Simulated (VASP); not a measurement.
# CoW3 (Pmm2) in VASP: single point with PBEsol

Aim: the single point of CoW3 with PBEsol.

Program: VASP 6.6.1. These are calculated values, not measurements. Logs are shortened: lines on timing, memory, paths and dates and some standing lists are left out, and cuts for length are marked.

### Step 1. The cell of the first run

It takes space group Pmm2 (No. 25, orthorhombic). The conventional cell has a = 3.858 Å, b = 3.858 Å, c = 3.858 Å, α = 90.00°, β = 90.00°, γ = 90.00°. Co (site symmetry mm2) has 12 W at 2.66 to 2.80 Å within 3.5 Å. Within 3.5 Å of W (site symmetry mm2) lie 4 Co at 2.66 to 2.80 Å and 8 W at 2.66 to 2.80 Å. Within 3.6 Å of W (site symmetry mm2) lie 4 Co at 2.73 Å and 8 W at 2.73 Å. Within 3.5 Å of W (site symmetry mm2) lie 8 W at 2.66 to 2.80 Å and 4 Co at 2.73 Å.

### Step 2. Single point, PBEsol (atom 2 (W) moved +0.100 Å along Cartesian [0 0 1])

INCAR reads:

```
SYSTEM = CoW3
PREC = Accurate
ENCUT = 520
EDIFF = 1E-6
ISMEAR = 0
SIGMA = 0.15
LREAL = .False.
LASPH = .True.
NELM = 80
ALGO = Fast
ISIF = 2
LWAVE = .False.
LCHARG = .False.
GGA = PS
NBANDS = 34
```

KPOINTS reads:

```
regular mesh
0
Gamma
  12 12 12
  0 0 0
```

POSCAR reads:

```
CoW3
1.0
    3.8582449849      0.0000000000      0.0000000000
    0.0000000000      3.8582449849      0.0000000000
    0.0000000000      0.0000000000      3.8582449849
Co W
1 3
Direct
    0.0000000000      0.0000000000      0.0000000000
    0.0000000000      0.5000000000      0.5259185201
    0.5000000000      0.0000000000      0.5000000000
    0.5000000000      0.5000000000      0.0000000000
```

Potentials or basis: VASP PAW PBE potentials, release 64 (Co, W_sv).

The run is started by

```
$ cat potpaw_PBE.64/Co/POTCAR potpaw_PBE.64/W_sv/POTCAR > POTCAR
$ mpirun -np 1 vasp_std > vasp.out
```

OUTCAR:

```text
SYSTEM = CoW3
   PREC = Accurate
   ENCUT = 520
   EDIFF = 1E-6
   ISMEAR = 0
   LREAL = .False.
   LASPH = .True.
   NELM = 80
   ISIF = 2
   GGA = PS

 ion  position               nearest neighbor table
   1  0.000  0.000  0.000-   2 2.66   2 2.66   4 2.73   3 2.73   3 2.73   4 2.73   3 2.73   4 2.73
                             3 2.73   4 2.73   2 2.80   2 2.80
   2  0.000  0.500  0.526-   1 2.66   4 2.66   1 2.66   4 2.66   3 2.73   3 2.73   3 2.73   3 2.73
                             1 2.80   4 2.80   4 2.80   1 2.80
   3  0.500  0.000  0.500-   1 2.73   4 2.73   1 2.73   4 2.73   4 2.73   4 2.73   1 2.73   1 2.73
                             2 2.73   2 2.73   2 2.73   2 2.73
   4  0.500  0.500  0.000-   2 2.66   2 2.66   3 2.73   3 2.73   1 2.73   3 2.73   3 2.73   1 2.73
                             1 2.73   1 2.73   2 2.80   2 2.80

  LATTYP: Found a simple cubic cell.
 ALAT       =     3.8582449849

  Lattice vectors:

 A1 = (   3.8582449849,   0.0000000000,   0.0000000000)
 A2 = (   0.0000000000,   3.8582449849,   0.0000000000)
 A3 = (   0.0000000000,   0.0000000000,   3.8582449849)

Analysis of symmetry for initial positions (statically):
=====================================================================
 Subroutine PRICEL returns:
 Original cell was already a primitive cell.

 Routine SETGRP: Setting up the symmetry group for a
 simple cubic supercell.

 Subroutine GETGRP returns: Found  4 space group operations
 (whereof  4 operations were pure point group operations)
 out of a pool of 48 trial point group operations.

The static configuration has the point symmetry C_2v.

Analysis of symmetry for dynamics (positions and initial velocities):
=====================================================================
 Subroutine PRICEL returns:
 Original cell was already a primitive cell.

 Routine SETGRP: Setting up the symmetry group for a
 simple cubic supercell.

 Subroutine GETGRP returns: Found  4 space group operations
 (whereof  4 operations were pure point group operations)
 out of a pool of 48 trial point group operations.

The dynamic configuration has the point symmetry C_2v.

 Subroutine INISYM returns: Found  4 space group operations
 (whereof  4 operations are pure point group operations),
 and found     1 'primitive' translations

----------------------------------------------------------------------------------------

                                     Primitive cell

  volume of cell :      57.4340

  direct lattice vectors                    reciprocal lattice vectors
     3.858244985  0.000000000  0.000000000     0.259185201  0.000000000  0.000000000
     0.000000000  3.858244985  0.000000000     0.000000000  0.259185201  0.000000000
     0.000000000  0.000000000  3.858244985     0.000000000  0.000000000  0.259185201

  length of vectors
     3.858244985  3.858244985  3.858244985     0.259185201  0.259185201  0.259185201

  position of ions in fractional coordinates (direct lattice)
     0.000000000  0.000000000  0.000000000
     0.000000000  0.500000000  0.525918520
     0.500000000  0.000000000  0.500000000
     0.500000000  0.500000000  0.000000000

  ion indices of the primitive-cell ions
   primitive index   ion index
                 1           1
                 2           2
                 3           3
                 4           4

----------------------------------------------------------------------------------------

 KPOINTS: regular mesh

Automatic generation of k-mesh.
 Grid dimensions read from file:
 generate k-points for:   12   12   12

 Generating k-lattice:

  Cartesian coordinates                     Fractional coordinates (reciprocal lattice)
     0.021598767  0.000000000  0.000000000     0.083333333  0.000000000  0.000000000
     0.000000000  0.021598767  0.000000000     0.000000000  0.083333333  0.000000000
     0.000000000  0.000000000  0.021598767     0.000000000  0.000000000  0.083333333

  Length of vectors
     0.021598767  0.021598767  0.021598767

  Shift w.r.t. Gamma in fractional coordinates (k-lattice)
     0.000000000  0.000000000  0.000000000

 Subroutine IBZKPT returns following result:
 ===========================================

 Found    343 irreducible k-points:

 Following reciprocal coordinates:
            Coordinates               Weight
  0.000000  0.000000  0.000000      1.000000
  0.083333  0.000000  0.000000      2.000000
  0.000000  0.083333  0.000000      2.000000
  0.000000  0.000000  0.083333      2.000000
  0.166667  0.000000  0.000000      2.000000
  0.000000  0.166667  0.000000      2.000000
[... 16 lines left out ...]
  0.166667  0.083333  0.000000      4.000000
  0.000000  0.166667  0.083333      4.000000
 [... further k-points ...]
   k-points           NKPTS =    343   k-points in BZ     NKDIM =    343   number of bands    NBANDS=     34
   number of dos      NEDOS =    301   number of ions     NIONS =      4
   total plane-waves  NPLWV =  27000
   dimension x,y,z NGX =    30 NGY =   30 NGZ =   30
   dimension x,y,z NGXF=    60 NGYF=   60 NGZF=   60
   ions per type =               1   3
   NGX,Y,Z   is equivalent  to a cutoff of  12.93, 12.93, 12.93 a.u.
   NGXF,Y,Z  is equivalent  to a cutoff of  25.85, 25.85, 25.85 a.u.
 SYSTEM =  CoW3
   PREC   = accura    normal or accurate (medium, high low for compatibility)
   ISTART =      0    job   : 0-new  1-cont  2-samecut
   ICHARG =      2    charge: 1-file 2-atom 10-const
   ISPIN  =      1    spin polarized calculation?
   LNONCOLLINEAR =      F non collinear calculations
   LSORBIT =      F    spin-orbit coupling
   LASPH  =      T    aspherical Exc in radial PAW
   ENCUT  =  520.0 eV  38.22 Ry    6.18 a.u.   7.17  7.17  7.17*2*pi/ulx,y,z
   NELM   =     80;   NELMIN=  2; NELMDL= -5     # of ELM steps
   EDIFF  = 0.1E-05   stopping-criterion for ELM
   LREAL  =      F    real-space projection
   EDIFFG = 0.1E-04   stopping-criterion for IOM
   NSW    =      0    number of steps for IOM
   IBRION =     -1    ionic relax: 0-MD 1-quasi-New 2-CG
   NFREE  =      0    steps in history (QN), initial steepest desc. (CG)
   ISIF   =      2    stress and relaxation
   ISYM   =      2    0-nonsym 1-usesym 2-fastsym
   POTIM  = 0.5000    time-step for ionic-motion
   TEBEG  =    0.0;   TEEND  =   0.0 temperature during run
   PSTRESS=    0.0 pullay stress
   NELECT =      51.0000    total number of electrons
   NUPDOWN=      -1.0000    fix difference up-down
   EMIN   =  10.00;   EMAX   =-10.00  energy-range for DOS
   EFERMI =   0.00;   METHOD = LEGACY
   ISMEAR =     0;   SIGMA  =   0.15  broadening in eV -4-tet -1-fermi 0-gaus
   EFERMI_NEDOS =   21; number of points for ismear=-14 and -15
   IALGO  =     68    algorithm
   IMIX   =      4    mixing-type and parameters
     AMIX     =   0.40;   BMIX     =  1.00
     AMIX_MAG =   1.60;   BMIX_MAG =  1.00
  volume/ion in A,a.u.               =      14.36        96.90
  Fermi-wavevector in a.u.,A,eV,Ry     =   1.573530  2.973541 33.687989  2.475997
  Thomas-Fermi vector in A             =   2.674801
   LORBIT       =      0    0 simple, 1 ext, 2 COOP (PROOUT), +10 PAW based schemes
   GGA     = PS    functional components
   LHFCALC =     F    Hartree Fock is set to
   AEXX    =    0.0000 exact exchange contribution
   IVDW    =     0    specifies the selected vdW correction
   LEPSILON=     F    determine dielectric tensor
   LRPA    =     F    only Hartree local field effects (RPA)
 non-spin polarized calculation
 RMM-DIIS sequential band-by-band and
 Gauss-broadening in eV      SIGMA  =   0.15
  energy-cutoff  :      520.00
  volume of cell :       57.43
 maximum number of plane-waves:      1568
 NGX is ok and might be reduce to    30
   NGX = 15   NGY = 15   NGZ = 15

 number of electron      51.0000019 magnetization

 Free energy of the ion-electron system (eV)
  ---------------------------------------------------
  ext. energy  EPLUGINS =         0.00000000
  ---------------------------------------------------
  free energy    TOTEN  =       -48.08644881 eV

  energy without entropy =      -48.03386634  energy(sigma->0) =      -48.06015757

 E-fermi :  10.8102     XC(G=0): -13.8087

 val. band max:       10.8096680929   @ k =  -0.3333   0.4167   0.1667
 cond. band min:      10.8128025342   @ k =   0.0000   0.3333   0.0000
 fundamental gap:      0.0031344413
 Fermi energy:        10.8101548449

 k-point     1 :       0.0000    0.0000    0.0000
  band No.  band energies     occupation
      1     -62.7776      2.00000
      2     -62.5935      2.00000
      3     -62.5783      2.00000
      4     -27.5420      2.00000
      5     -27.5345      2.00000
      6     -27.5321      2.00000
[... 26 lines left out ...]
     33      16.8712      0.00000
     34      17.6338      0.00000

 k-point     2 :       0.0833    0.0000    0.0000
  band No.  band energies     occupation
      1     -62.7747      2.00000
      2     -62.5945      2.00000
      3     -62.5802      2.00000
      4     -27.5339      2.00000
      5     -27.5237      2.00000
      6     -27.5137      2.00000
[... 26 lines left out ...]
     33      16.6677      0.00000
     34      17.6167      0.00000

 k-point     3 :       0.0000    0.0833    0.0000
  band No.  band energies     occupation
      1     -62.7747      2.00000
      2     -62.5964      2.00000
      3     -62.5784      2.00000
      4     -27.5313      2.00000
      5     -27.5237      2.00000
      6     -27.5154      2.00000
[... 26 lines left out ...]
     33      16.6507      0.00000
     34      17.6771      0.00000
[... 704 lines left out ...]
 k-point    23 :       0.1667    0.0833    0.0000
  band No.  band energies     occupation
      1     -62.7636      2.00000
      2     -62.6011      2.00000
      3     -62.5846      2.00000
      4     -27.5218      2.00000
      5     -27.4826      2.00000
      6     -27.4237      2.00000
[... 26 lines left out ...]
     33      15.9314      0.00000
     34      17.3466      0.00000

 k-point    24 :       0.0000    0.1667    0.0833
  band No.  band energies     occupation
      1     -62.7636      2.00000
      2     -62.6056      2.00000
      3     -62.5801      2.00000
      4     -27.5142      2.00000
      5     -27.4898      2.00000
      6     -27.4211      2.00000
[... 26 lines left out ...]
     33      15.9213      0.00000
     34      17.2611      0.00000

 [... further k-points ...]

------------------------ aborting loop because EDIFF is reached ----------------------------------------

  FORCE on cell =-STRESS in cart. coord.  units (eV):
  Direction    XX          YY          ZZ          XY          YZ          ZX
  --------------------------------------------------------------------------------------
  -------------------------------------------------------------------------------------
  Total        0.6405952      0.3985648      0.3988024      0.0000000      0.0000000      0.0000000
  in kB       17.8700137     11.1183434     11.1249736      0.0000000      0.0000000      0.0000000
  external PRESSURE =      13.3711102 kB  Pullay stress =       0.0000000 kB

 VOLUME and BASIS-vectors are now :
 -----------------------------------------------------------------------------
  energy-cutoff  :      520.00
  volume of cell :       57.43
      direct lattice vectors                 reciprocal lattice vectors
     3.858244985  0.000000000  0.000000000     0.259185201  0.000000000  0.000000000
     0.000000000  3.858244985  0.000000000     0.000000000  0.259185201  0.000000000
     0.000000000  0.000000000  3.858244985     0.000000000  0.000000000  0.259185201

 POSITION                                       TOTAL-FORCE (eV/Angst)
 -----------------------------------------------------------------------------------
      0.00000      0.00000      0.00000         0.000000      0.000000      0.460356
      0.00000      1.92912      2.02912         0.000000      0.000000     -1.375638
      1.92912      0.00000      1.92912         0.000000      0.000000     -0.090138
      1.92912      1.92912      0.00000         0.000000      0.000000      1.005420
 -----------------------------------------------------------------------------------
    total drift:                                0.000000      0.000000      0.000066

  FREE ENERGIE OF THE ION-ELECTRON SYSTEM (eV)
  ---------------------------------------------------
  free  energy   TOTEN  =       -48.0864488125 eV

  energy  without entropy=      -48.0338663355  energy(sigma->0) =      -48.06015757
```

Run time: 21 min. Hardware: 1 thread of Intel Xeon 8259CL, shared host; peak memory 0.61 GiB.

What came out:

```
Free energy            : -48.0864 eV
Pressure               : 1.3 GPa
Largest force          : 1.376 eV/Å
Band gap on the k mesh : zero (an odd number of electrons rules out a gap without spin polarisation)
```

Forces in eV/Å, atoms in the order of the input:
```
Co   0.000  0.000  0.460
W    0.000  0.000 -1.376
W    0.000  0.000 -0.090
W    0.000  0.000  1.005
```

Stress tensor (GPa, compression positive):
```
1.79 0.00 0.00
0.00 1.11 0.00
0.00 0.00 1.11
```

Levels at points of the mesh, in eV from the Fermi level:
```tsv
k point	band 23	band 24	band 25	band 26	band 27	band 28
(0.00, 0.00, 0.00)	0.39	0.42	2.93	3.00	3.02	3.11
(0.50, 0.00, 0.00)	-1.06	-0.04	0.30	0.30	0.63	1.03
(0.00, 0.50, 0.00)	-1.06	0.06	0.25	0.26	0.64	0.99
(0.00, 0.00, 0.50)	-1.12	0.05	0.25	0.25	0.68	1.00
(0.50, 0.50, 0.00)	-1.86	-1.85	-0.98	0.37	0.59	1.02
(0.00, 0.50, 0.50)	-1.96	-1.85	-0.99	0.52	0.63	1.00
(0.50, 0.00, 0.50)	-1.91	-1.85	-0.96	0.56	0.59	1.01
(0.50, 0.50, 0.50)	-0.85	-0.83	0.52	0.53	0.55	1.29
```

Caveat: the cell differs from its parent crystal (atom 2 (W) moved +0.100 Å along Cartesian [0 0 1]); the PAW data sets were made with another functional, which shifts forces and pressure a little; spin-orbit coupling is left out, which moves the levels of the heavy elements; the run has no spin polarisation.
